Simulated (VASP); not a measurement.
Runs of VASP 6.6.1 on HCl. The structure is that of space group I4mm (No. 107), or close to it. The cells are those of the table. 

| task | cell | cutoff (eV) | smearing | gap on the mesh (eV) | pressure (GPa) |
| --- | --- | --- | --- | --- | --- |
| relaxation of cell and atoms | relaxed from a = 3.827 Å, angles 118.2, 118.0, 93.3°, 2 atoms | 600 | gaussian 0.02 eV | 5.11 | 0.0 |
| relaxation of cell and atoms | relaxed to 22 GPa from a = 3.832 Å, angles 118.6, 118.6, 92.5°, 2 atoms | 600 | gaussian 0.01 eV | 2.07 | 22.0 |
| relaxation of cell and atoms | relaxed to 6 GPa from a = 3.832 Å, angles 118.6, 118.6, 92.5°, 2 atoms | 600 | gaussian 0.01 eV | 3.80 | 6.0 |
| single point | a = 3.827 Å, angles 118.2, 118.0, 93.3°, 2 atoms | 520 | gaussian 0.02 eV | (b) | (a) |

Alike in all rows: level PBEsol; potentials or basis VASP PAW PBE potentials, release 64 (H, Cl); no spin polarisation; k mesh 8 × 8 × 8.

Task: Estimate the missing entries.

Result: (a) -0.3; (b) 5.09.

Caveats: the PAW data sets were made with another functional, which shifts forces and pressure a little; the cell is relaxed towards a set pressure, so the enthalpy falls and the energy may rise (some runs).

A k mesh can miss the band edges.

Wall times with 2 atoms in the input: PBEsol single point, 19 s; PBEsol cell relaxation (3 runs), 74 s to 5.2 min each. They ran on one MPI rank of Intel Xeon 6975P-C (Granite Rapids) or Intel Xeon Platinum 8488C (Sapphire Rapids). Launch command: `mpirun -np 1 vasp_std > vasp.out`. The times give a sense of scale, and aren't a controlled comparison. The hosts were shared, so the times are rough.
